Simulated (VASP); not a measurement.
# Al (Fm-3m) in VASP: single point with PBEsol+D3(BJ)

Aim: the single point of Al with PBEsol+D3(BJ).

Program: VASP 6.6.1. These are calculated values, not measurements. Logs are shortened: lines on timing, memory, paths and dates and some standing lists are left out, and cuts for length are marked.

## (1) The cell of the first run

Symmetry: Fm-3m, No. 225, cubic system. The conventional cell has a = 3.962 Å, b = 3.962 Å, c = 3.962 Å, α = 90.00°, β = 90.00°, γ = 90.00°. Al (site symmetry m-3m) has 12 Al at 2.80 Å within 3.7 Å.

## (2) Single point, PBEsol+D3(BJ)

The input, INCAR:

```
SYSTEM = Al
PREC = Accurate
ENCUT = 500
EDIFF = 1E-6
ISMEAR = 0
SIGMA = 0.1
LREAL = .False.
LASPH = .True.
NELM = 120
ALGO = Normal
ISIF = 2
LWAVE = .False.
LCHARG = .False.
GGA = PS
IVDW = 12
NBANDS = 8
GGA_COMPAT = .False.
```

The input, KPOINTS:

```
Automatic mesh
0
Gamma
  18 18 18
  0 0 0
```

The input, POSCAR:

```
Al
1.0
    0.0000000000      1.9809156690      1.9809156690
    1.9809156690      0.0000000000      1.9809156690
    1.9809156690      1.9809156690      0.0000000000
Al
1
Direct
    0.0000000000      0.0000000000      0.0000000000
```

Potentials or basis: VASP PAW PBE potentials, release 64 (Al).

Started as:

```bash
cat potpaw_PBE.64/Al/POTCAR > POTCAR
mpirun -np 1 vasp_std > vasp.out
```

OUTCAR:

```text
SYSTEM = Al
   PREC = Accurate
   ENCUT = 500
   EDIFF = 1E-6
   ISMEAR = 0
   LREAL = .False.
   LASPH = .True.
   NELM = 120
   ISIF = 2
   GGA = PS
   IVDW = 12
 IVDW          = 12

 ion  position               nearest neighbor table
   1  0.000  0.000  0.000-

  LATTYP: Found a face centered cubic cell.
 ALAT       =     3.9618313380

  Lattice vectors:

 A1 = (   0.0000000000,   1.9809156690,   1.9809156690)
 A2 = (   1.9809156690,   0.0000000000,   1.9809156690)
 A3 = (   1.9809156690,   1.9809156690,   0.0000000000)

Analysis of symmetry for initial positions (statically):
=====================================================================
 Subroutine PRICEL returns:
 Original cell was already a primitive cell.

 Routine SETGRP: Setting up the symmetry group for a
 face centered cubic supercell.

 Subroutine GETGRP returns: Found 48 space group operations
 (whereof 48 operations were pure point group operations)
 out of a pool of 48 trial point group operations.

The static configuration has the point symmetry O_h .

Analysis of symmetry for dynamics (positions and initial velocities):
=====================================================================
 Subroutine PRICEL returns:
 Original cell was already a primitive cell.

 Routine SETGRP: Setting up the symmetry group for a
 face centered cubic supercell.

 Subroutine GETGRP returns: Found 48 space group operations
 (whereof 48 operations were pure point group operations)
 out of a pool of 48 trial point group operations.

The dynamic configuration has the point symmetry O_h .

 Subroutine INISYM returns: Found 48 space group operations
 (whereof 48 operations are pure point group operations),
 and found     1 'primitive' translations

----------------------------------------------------------------------------------------

                                     Primitive cell

  volume of cell :      15.5463

  direct lattice vectors                    reciprocal lattice vectors
     0.000000000  1.980915669  1.980915669    -0.252408524  0.252408524  0.252408524
     1.980915669  0.000000000  1.980915669     0.252408524 -0.252408524  0.252408524
     1.980915669  1.980915669  0.000000000     0.252408524  0.252408524 -0.252408524

  length of vectors
     2.801437805  2.801437805  2.801437805     0.437184388  0.437184388  0.437184388

  position of ions in fractional coordinates (direct lattice)
     0.000000000  0.000000000  0.000000000
[... 77 lines left out ...]
   LREAL  =      F    real-space projection
   EDIFFG = 0.1E-04   stopping-criterion for IOM
   NSW    =      0    number of steps for IOM
   IBRION =     -1    ionic relax: 0-MD 1-quasi-New 2-CG
   NFREE  =      0    steps in history (QN), initial steepest desc. (CG)
   ISIF   =      2    stress and relaxation
   ISYM   =      2    0-nonsym 1-usesym 2-fastsym
   POTIM  = 0.5000    time-step for ionic-motion
   TEBEG  =    0.0;   TEEND  =   0.0 temperature during run
   PSTRESS=    0.0 pullay stress
   NELECT =       3.0000    total number of electrons
   NUPDOWN=      -1.0000    fix difference up-down
   EMIN   =  10.00;   EMAX   =-10.00  energy-range for DOS
   EFERMI =   0.00;   METHOD = LEGACY
   ISMEAR =     0;   SIGMA  =   0.10  broadening in eV -4-tet -1-fermi 0-gaus
   EFERMI_NEDOS =   21; number of points for ismear=-14 and -15
   IALGO  =     38    algorithm
   IMIX   =      4    mixing-type and parameters
     AMIX     =   0.40;   BMIX     =  1.00
     AMIX_MAG =   1.60;   BMIX_MAG =  1.00
  volume/ion in A,a.u.               =      15.55       104.91
  Fermi-wavevector in a.u.,A,eV,Ry     =   0.946032  1.787742 12.176901  0.894977
  Thomas-Fermi vector in A             =   2.073991
   LORBIT       =      0    0 simple, 1 ext, 2 COOP (PROOUT), +10 PAW based schemes
   GGA     = PS    functional components
   LHFCALC =     F    Hartree Fock is set to
   AEXX    =    0.0000 exact exchange contribution
   IVDW    =    12    specifies the selected vdW correction
   LEPSILON=     F    determine dielectric tensor
   LRPA    =     F    only Hartree local field effects (RPA)
 non-spin polarized calculation
 Gauss-broadening in eV      SIGMA  =   0.10
  energy-cutoff  :      500.00
  volume of cell :       15.55
 maximum number of plane-waves:       411
   NGX = 11   NGY = 11   NGZ = 11

 number of electron       3.0000000 magnetization

 Free energy of the ion-electron system (eV)
  ---------------------------------------------------
  ext. energy  EPLUGINS =         0.00000000
  ---------------------------------------------------
  free energy    TOTEN  =        -4.08361847 eV

  energy without entropy =       -4.08076587  energy(sigma->0) =       -4.08219217

 E-fermi :   8.5774     XC(G=0): -10.4758

 val. band max:        8.5721615256   @ k =  -0.4444   0.3333   0.1111
 cond. band min:       8.5933365379   @ k =  -0.2222   0.3889   0.1667
 fundamental gap:      0.0211750123
 Fermi energy:         8.5773835468

 k-point     1 :       0.0000    0.0000    0.0000
  band No.  band energies     occupation
      1      -2.9635      2.00000
      2      21.5119      0.00000
      3      21.5119      0.00000
      4      21.5119      0.00000
      5      23.4655      0.00000
      6      23.4655      0.00000
      7      23.4655      0.00000
      8      25.5088      0.00000
[... 243 lines left out ...]
 k-point    24 :      -0.2222    0.0556    0.0000
  band No.  band energies     occupation
      1      -1.2579      2.00000
      2      12.5517      0.00000
      3      18.2281      0.00000
      4      21.1680      0.00000
      5      22.9854      0.00000
      6      24.0931      0.00000
      7      24.5614      0.00000
      8      26.8113      0.00000

 [... further k-points ...]

------------------------ aborting loop because EDIFF is reached ----------------------------------------

 Edisp (eV)   -0.33725

 E8    (eV) :    -0.2271

  FORCE on cell =-STRESS in cart. coord.  units (eV):
  Direction    XX          YY          ZZ          XY          YZ          ZX
  --------------------------------------------------------------------------------------
  -------------------------------------------------------------------------------------
  Total       0.00819     0.00819     0.00819    -0.00000    -0.00000     0.00000
  in kB       0.84440     0.84440     0.84440    -0.00000    -0.00000     0.00000
  external pressure =        0.84 kB  Pullay stress =        0.00 kB

 VOLUME and BASIS-vectors are now :
 -----------------------------------------------------------------------------
  energy-cutoff  :      500.00
  volume of cell :       15.55
      direct lattice vectors                 reciprocal lattice vectors
     0.000000000  1.980915669  1.980915669    -0.252408524  0.252408524  0.252408524
     1.980915669  0.000000000  1.980915669     0.252408524 -0.252408524  0.252408524
     1.980915669  1.980915669  0.000000000     0.252408524  0.252408524 -0.252408524

 POSITION                                       TOTAL-FORCE (eV/Angst)
 -----------------------------------------------------------------------------------
      0.00000      0.00000      0.00000         0.000000      0.000000     -0.000000
 -----------------------------------------------------------------------------------
    total drift:                                0.000000      0.000000     -0.000000

  FREE ENERGIE OF THE ION-ELECTRON SYSTEM (eV)
  ---------------------------------------------------
  free  energy   TOTEN  =        -4.4208665135 eV

  energy  without entropy=       -4.4180139137  energy(sigma->0) =       -4.41944021
```

Run time: 10 s. Hardware: 1 thread of Intel Xeon 8481C, shared host; peak memory 0.14 GiB.

Results:

| Property | Result |
| --- | --- |
| Free energy | -4.4209 eV |
| Pressure | 0.1 GPa |
| Band gap on the k mesh | zero (an odd number of electrons rules out a gap without spin polarisation) |
| Dispersion energy per atom | -0.337 eV |

Caveat: the PAW data sets were made with another functional, which shifts forces and pressure a little.

The gap in the log of VASP goes by the Fermi energy; the results here count the filled bands.